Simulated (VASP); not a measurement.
# CsH (rocksalt type) (Fm-3m) in VASP: single point with PBEsol

Aim: the single point of CsH (rocksalt type) with PBEsol.

All numbers are computed with VASP 6.6.1; they aren't measurements. Logs are shortened: lines on timing, memory, paths and dates and some standing lists are left out, and cuts for length are marked.

**1. The cell of the first run**

It takes space group Fm-3m (No. 225, cubic). Conventional cell: a = 6.250 Å, b = 6.250 Å, c = 6.250 Å, α = 90.00°, β = 90.00°, γ = 90.00°. Within 4.1 Å of Cs (site symmetry m-3m) lie 6 H at 3.13 Å. Within 4.1 Å of H (site symmetry m-3m) lie 6 Cs at 3.13 Å.

**2. Single point, PBEsol**

File INCAR:

```
SYSTEM = CsH
PREC = Accurate
ENCUT = 520
EDIFF = 1E-6
ISMEAR = -1
SIGMA = 0.02
LREAL = .FALSE.
LASPH = .TRUE.
NELM = 80
ALGO = Normal
ISIF = 2
LWAVE = .FALSE.
LCHARG = .FALSE.
GGA = PS
NBANDS = 18
```

File KPOINTS:

```
Automatic mesh
0
G
  7 5 7
  0 0 0
```

File POSCAR:

```
CsH
1.0
   -3.1251543361      3.1251543361      0.0000000000
    0.0000000000      0.0000000000      6.2503086722
    3.1251543361      3.1251543361      0.0000000000
Cs H
2 2
Direct
    0.0000000000      0.0000000000      0.0000000000
    0.5000000000      0.5000000000      0.5000000000
    0.5000000000      0.0000000000      0.5000000000
    0.0000000000      0.5000000000      0.0000000000
```

Potentials or basis: VASP PAW PBE potentials, release 64 (Cs_sv, H).

On the command line:

```
> cat potpaw_PBE.64/Cs_sv/POTCAR potpaw_PBE.64/H/POTCAR > POTCAR
> mpirun -np 1 vasp_std > vasp.out
```

OUTCAR:

```text
SYSTEM = CsH
   PREC = Accurate
   ENCUT = 520
   EDIFF = 1E-6
   ISMEAR = -1
   LREAL = .FALSE.
   LASPH = .TRUE.
   NELM = 80
   ISIF = 2
   GGA = PS

 ion  position               nearest neighbor table
   1  0.000  0.000  0.000-
   2  0.500  0.500  0.500-
   3  0.500  0.000  0.500-
   4  0.000  0.500  0.000-

  LATTYP: Found a simple tetragonal cell.
 ALAT       =     4.4196356466
 C/A-ratio  =     1.4142135624

  Lattice vectors:

 A1 = (   3.1251543361,  -3.1251543361,   0.0000000000)
 A2 = (   3.1251543361,   3.1251543361,   0.0000000000)
 A3 = (   0.0000000000,   0.0000000000,   6.2503086722)

Analysis of symmetry for initial positions (statically):
=====================================================================
 Subroutine PRICEL returns following result:

  LATTYP: Found a face centered cubic cell.
 ALAT       =     6.2503086722

  Lattice vectors:

 A1 = (   3.1251543361,   0.0000000000,   3.1251543361)
 A2 = (   3.1251543361,   3.1251543361,   0.0000000000)
 A3 = (   0.0000000000,   3.1251543361,   3.1251543361)

   2 primitive cells build up your supercell.

 Routine SETGRP: Setting up the symmetry group for a
 simple tetragonal supercell.

 Subroutine GETGRP returns: Found 16 space group operations
 (whereof 16 operations were pure point group operations)
 out of a pool of 16 trial point group operations.

The static configuration has the point symmetry D_4h.

Analysis of symmetry for dynamics (positions and initial velocities):
=====================================================================
 Subroutine PRICEL returns following result:

  LATTYP: Found a face centered cubic cell.
 ALAT       =     6.2503086722

  Lattice vectors:

 A1 = (   3.1251543361,   0.0000000000,   3.1251543361)
 A2 = (   3.1251543361,   3.1251543361,   0.0000000000)
 A3 = (   0.0000000000,   3.1251543361,   3.1251543361)

   2 primitive cells build up your supercell.

 Routine SETGRP: Setting up the symmetry group for a
 simple tetragonal supercell.

 Subroutine GETGRP returns: Found 16 space group operations
 (whereof 16 operations were pure point group operations)
 out of a pool of 16 trial point group operations.

The dynamic configuration has the point symmetry D_4h.

 Subroutine INISYM returns: Found 16 space group operations
 (whereof 16 operations are pure point group operations),
 and found     2 'primitive' translations

----------------------------------------------------------------------------------------

                                     Primitive cell

  volume of cell :      61.0442

  direct lattice vectors                    reciprocal lattice vectors
     3.125154336  0.000000000  3.125154336     0.159992098 -0.159992098  0.159992098
     3.125154336  3.125154336  0.000000000     0.159992098  0.159992098 -0.159992098
     0.000000000  3.125154336  3.125154336    -0.159992098  0.159992098  0.159992098

  length of vectors
     4.419635647  4.419635647  4.419635647     0.277114443  0.277114443  0.277114443

  position of ions in fractional coordinates (direct lattice)
     0.000000000  0.000000000  0.000000000
     0.500000000  0.500000000  0.500000000

  ion indices of the primitive-cell ions
   primitive index   ion index
                 1           1
                 2           4

----------------------------------------------------------------------------------------

 KPOINTS: Automatic mesh

Automatic generation of k-mesh.
 Grid dimensions read from file:
 generate k-points for:    7    5    7

 Generating k-lattice:

  Cartesian coordinates                     Fractional coordinates (reciprocal lattice)
    -0.022856014  0.022856014  0.000000000     0.142857143  0.000000000  0.000000000
     0.000000000  0.000000000  0.031998420     0.000000000  0.200000000  0.000000000
     0.022856014  0.022856014  0.000000000     0.000000000  0.000000000  0.142857143

  Length of vectors
     0.032323285  0.031998420  0.032323285

  Shift w.r.t. Gamma in fractional coordinates (k-lattice)
     0.000000000  0.000000000  0.000000000

 Subroutine IBZKPT returns following result:
 ===========================================

 Found     30 irreducible k-points:

 Following reciprocal coordinates:
            Coordinates               Weight
  0.000000  0.000000  0.000000      1.000000
  0.142857  0.000000  0.000000      4.000000
  0.285714  0.000000  0.000000      4.000000
  0.428571  0.000000  0.000000      4.000000
  0.000000  0.200000  0.000000      2.000000
  0.142857  0.200000  0.000000      8.000000
[... 16 lines left out ...]
  0.428571  0.000000  0.285714      8.000000
  0.285714  0.200000  0.285714      8.000000
 [... further k-points ...]
   k-points           NKPTS =     30   k-points in BZ     NKDIM =     30   number of bands    NBANDS=     18
   number of dos      NEDOS =    301   number of ions     NIONS =      4
   total plane-waves  NPLWV =  62208
   dimension x,y,z NGX =    36 NGY =   48 NGZ =   36
   dimension x,y,z NGXF=    72 NGYF=   96 NGZF=   72
   ions per type =               2   2
   NGX,Y,Z   is equivalent  to a cutoff of  13.54, 12.77, 13.54 a.u.
   NGXF,Y,Z  is equivalent  to a cutoff of  27.08, 25.53, 27.08 a.u.
 SYSTEM =  CsH
   PREC   = accura    normal or accurate (medium, high low for compatibility)
   ISTART =      0    job   : 0-new  1-cont  2-samecut
   ICHARG =      2    charge: 1-file 2-atom 10-const
   ISPIN  =      1    spin polarized calculation?
   LNONCOLLINEAR =      F non collinear calculations
   LSORBIT =      F    spin-orbit coupling
   LASPH  =      T    aspherical Exc in radial PAW
   ENCUT  =  520.0 eV  38.22 Ry    6.18 a.u.   8.22 11.62  8.22*2*pi/ulx,y,z
   NELM   =     80;   NELMIN=  2; NELMDL= -5     # of ELM steps
   EDIFF  = 0.1E-05   stopping-criterion for ELM
   LREAL  =      F    real-space projection
   EDIFFG = 0.1E-04   stopping-criterion for IOM
   NSW    =      0    number of steps for IOM
   IBRION =     -1    ionic relax: 0-MD 1-quasi-New 2-CG
   NFREE  =      0    steps in history (QN), initial steepest desc. (CG)
   ISIF   =      2    stress and relaxation
   ISYM   =      2    0-nonsym 1-usesym 2-fastsym
   POTIM  = 0.5000    time-step for ionic-motion
   TEBEG  =    0.0;   TEEND  =   0.0 temperature during run
   PSTRESS=    0.0 pullay stress
   NELECT =      20.0000    total number of electrons
   NUPDOWN=      -1.0000    fix difference up-down
   EMIN   =  10.00;   EMAX   =-10.00  energy-range for DOS
   EFERMI =   0.00;   METHOD = LEGACY
   ISMEAR =    -1;   SIGMA  =   0.02  broadening in eV -4-tet -1-fermi 0-gaus
   EFERMI_NEDOS =   21; number of points for ismear=-14 and -15
   IALGO  =     38    algorithm
   IMIX   =      4    mixing-type and parameters
     AMIX     =   0.40;   BMIX     =  1.00
     AMIX_MAG =   1.60;   BMIX_MAG =  1.00
  volume/ion in A,a.u.               =      30.52       205.97
  Fermi-wavevector in a.u.,A,eV,Ry     =   0.895764  1.692748 10.917209  0.802392
  Thomas-Fermi vector in A             =   2.018137
   LORBIT       =      0    0 simple, 1 ext, 2 COOP (PROOUT), +10 PAW based schemes
   GGA     = PS    functional components
   LHFCALC =     F    Hartree Fock is set to
   AEXX    =    0.0000 exact exchange contribution
   IVDW    =     0    specifies the selected vdW correction
   LEPSILON=     F    determine dielectric tensor
   LRPA    =     F    only Hartree local field effects (RPA)
 non-spin polarized calculation
  energy-cutoff  :      520.00
  volume of cell :      122.09
 maximum number of plane-waves:      3307
 NGX is ok and might be reduce to    36

 number of electron      19.9999995 magnetization

 Free energy of the ion-electron system (eV)
  ---------------------------------------------------
  ext. energy  EPLUGINS =         0.00000000
  ---------------------------------------------------
  free energy    TOTEN  =        -9.17751330 eV

  energy without entropy =       -9.17751330  energy(sigma->0) =       -9.17751330

 E-fermi :   0.7111     XC(G=0):  -7.6321

 val. band max:        0.2526698049   @ k =   0.4286   0.4000   0.0000
 cond. band min:       2.5545522621   @ k =   0.4286   0.4000   0.0000
 fundamental gap:      2.3018824572
 Fermi energy:         0.7111491540

 k-point     1 :       0.0000    0.0000    0.0000
  band No.  band energies     occupation
      1     -21.1367      2.00000
      2     -21.0055      2.00000
      3      -8.3628      2.00000
      4      -7.8342      2.00000
      5      -7.8342      2.00000
      6      -7.5099      2.00000
[... 10 lines left out ...]
     17       7.3531      0.00000
     18       7.3531      0.00000

 k-point     2 :       0.1429    0.0000    0.0000
  band No.  band energies     occupation
      1     -21.1242      2.00000
      2     -21.0056      2.00000
      3      -8.3153      2.00000
      4      -7.9326      2.00000
      5      -7.8093      2.00000
      6      -7.6508      2.00000
[... 10 lines left out ...]
     17       6.8039      0.00000
     18       7.4488      0.00000

 k-point     3 :       0.2857    0.0000    0.0000
  band No.  band energies     occupation
      1     -21.0920      2.00000
      2     -21.0095      2.00000
      3      -8.1841      2.00000
      4      -8.1312      2.00000
      5      -7.9491      2.00000
      6      -7.7439      2.00000
[... 10 lines left out ...]
     17       6.3967      0.00000
     18       6.9925      0.00000

 k-point     4 :       0.4286    0.0000    0.0000
  band No.  band energies     occupation
      1     -21.0542      2.00000
      2     -21.0246      2.00000
      3      -8.2539      2.00000
      4      -8.1917      2.00000
      5      -8.0003      2.00000
      6      -7.8072      2.00000
[... 375 lines left out ...]
      4      -8.1036      2.00000
      5      -8.0522      2.00000
      6      -7.8894      2.00000
[... 10 lines left out ...]
     17       6.6731      0.00000
     18       7.7129      0.00000

 k-point    23 :       0.4286    0.0000    0.2857
  band No.  band energies     occupation
      1     -21.0290      2.00000
      2     -21.0104      2.00000
      3      -8.2718      2.00000
      4      -8.2501      2.00000
      5      -7.9248      2.00000
      6      -7.8351      2.00000
[... 10 lines left out ...]
     17       7.3826      0.00000
     18       8.2428      0.00000

 k-point    24 :       0.2857    0.2000    0.2857
  band No.  band energies     occupation
      1     -21.0516      2.00000
      2     -21.0097      2.00000
      3      -8.1594      2.00000
      4      -8.1588      2.00000
      5      -8.1288      2.00000
      6      -7.7781      2.00000
[... 10 lines left out ...]
     17       6.7518      0.00000
     18       7.8562      0.00000

 [... further k-points ...]

------------------------ aborting loop because EDIFF is reached ----------------------------------------

  FORCE on cell =-STRESS in cart. coord.  units (eV):
  Direction    XX          YY          ZZ          XY          YZ          ZX
  --------------------------------------------------------------------------------------
  -------------------------------------------------------------------------------------
  Total        0.0331275      0.0331275      0.0323413      0.0000000      0.0000000     -0.0000000
  in kB        0.4347352      0.4347352      0.4244178      0.0000000      0.0000000     -0.0000000
  external PRESSURE =       0.4312961 kB  Pullay stress =       0.0000000 kB

 VOLUME and BASIS-vectors are now :
 -----------------------------------------------------------------------------
  energy-cutoff  :      520.00
  volume of cell :      122.09
      direct lattice vectors                 reciprocal lattice vectors
    -3.125154336  3.125154336  0.000000000    -0.159992098  0.159992098  0.000000000
     0.000000000  0.000000000  6.250308672     0.000000000  0.000000000  0.159992098
     3.125154336  3.125154336  0.000000000     0.159992098  0.159992098  0.000000000

 POSITION                                       TOTAL-FORCE (eV/Angst)
 -----------------------------------------------------------------------------------
      0.00000      0.00000      0.00000        -0.000000      0.000000      0.000000
      0.00000      3.12515      3.12515         0.000000     -0.000000     -0.000000
      0.00000      3.12515      0.00000        -0.000000     -0.000000      0.000000
      0.00000      0.00000      3.12515        -0.000000     -0.000000      0.000000
 -----------------------------------------------------------------------------------
    total drift:                                0.000000      0.000000      0.000000

  FREE ENERGIE OF THE ION-ELECTRON SYSTEM (eV)
  ---------------------------------------------------
  free  energy   TOTEN  =        -9.1775132973 eV

  energy  without entropy=       -9.1775132973  energy(sigma->0) =       -9.17751330
```

Run time: 52 s. Hardware: 1 thread of Intel Xeon Platinum 8275CL at 3.00GHz (Skylake/Cascade Lake), shared host; peak memory 0.26 GiB.

Results:

* Free energy: -9.1775 eV
* Pressure: 0.0 GPa
* Band gap on the k mesh: 2.30 eV

Caveat: the PAW data sets were made with another functional, which shifts forces and pressure a little; spin-orbit coupling is left out, which moves the levels of the heavy elements; an odd mesh through Γ misses points on the zone boundary, where band edges can lie.
